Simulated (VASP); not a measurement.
Runs of VASP 6.6.1 on TaSe2. The structure is that of space group P-6m2 (No. 187), or close to it. The cells are those of the table. 

| level | potentials or basis | cell | k mesh | gap on the mesh (eV) | largest force (eV/Å) |
| --- | --- | --- | --- | --- | --- |
| LDA | VASP PAW LDA potentials, release 64 (Se, Ta_pv) | a = 3.471, b = 3.471, c = 26.704 Å, angles 90.0, 90.0, 120.0°, 3 atoms | 12 × 12 × 1 | none | (a) |
| PBE | VASP PAW PBE potentials, release 64 (Se, Ta_pv) | a = 3.471, b = 3.471, c = 12.352 Å, angles 90.0, 90.0, 120.0°, 3 atoms | 12 × 12 × 1 | none | 0.03 |
| PBE | VASP PAW PBE potentials, release 64 (Se, Ta_pv) | a = 3.437, b = 3.437, c = 26.720 Å, angles 90.0, 90.0, 120.0°, 3 atoms | 12 × 12 × 1 | none | 0.14 |
| PBEsol | VASP PAW PBE potentials, release 64 (Se, Ta_pv) | a = 3.471, b = 3.471, c = 26.704 Å, angles 90.0, 90.0, 120.0°, 3 atoms | 12 × 12 × 1 | none | 0.34 |
| PBE | VASP PAW PBE potentials, release 64 (Se, Ta_pv) | a = 3.471, b = 3.471, c = 26.704 Å, angles 90.0, 90.0, 120.0°, 3 atoms | 6 × 6 × 1 | none | 0.04 |
| PBE | VASP PAW PBE potentials, release 64 (Se, Ta_pv) | a = 3.471, b = 3.471, c = 26.704 Å, angles 90.0, 90.0, 120.0°, 3 atoms | 12 × 12 × 1 | none | 0.03 |
| PBE+D3(BJ) | VASP PAW PBE potentials, release 64 (Se, Ta_pv) | a = 3.471, b = 3.471, c = 26.704 Å, angles 90.0, 90.0, 120.0°, 3 atoms | 12 × 12 × 1 | none | (b) |

Alike in all rows: task single point; no spin polarisation; cutoff (eV) 400; smearing gaussian 0.05 eV.

Fill in the values left out.

(a) 0.60; (b) 0.07.

Caveats: spin-orbit coupling is left out, which moves the levels of the heavy elements; the PAW data sets were made with another functional, which shifts forces and pressure a little (some runs).

A k mesh can miss the band edges, and the runs leave out spin-orbit coupling on Se, Ta.

A gap of «none» marks levels without a gap at the run's occupations.

Wall time of the runs with 3 atoms in the input: PBE single point (4 runs), 54 s to 2.3 min each; PBEsol single point, 2 min; LDA single point, 2.1 min; PBE+D3(BJ) single point, 2.2 min. They ran on one MPI rank of Intel Xeon Platinum 8259CL (Skylake/Cascade Lake). Launch command: `mpirun -np 1 vasp_std > vasp.out`. The times give a sense of scale, and aren't a controlled comparison. The hosts were shared, so the times are rough.
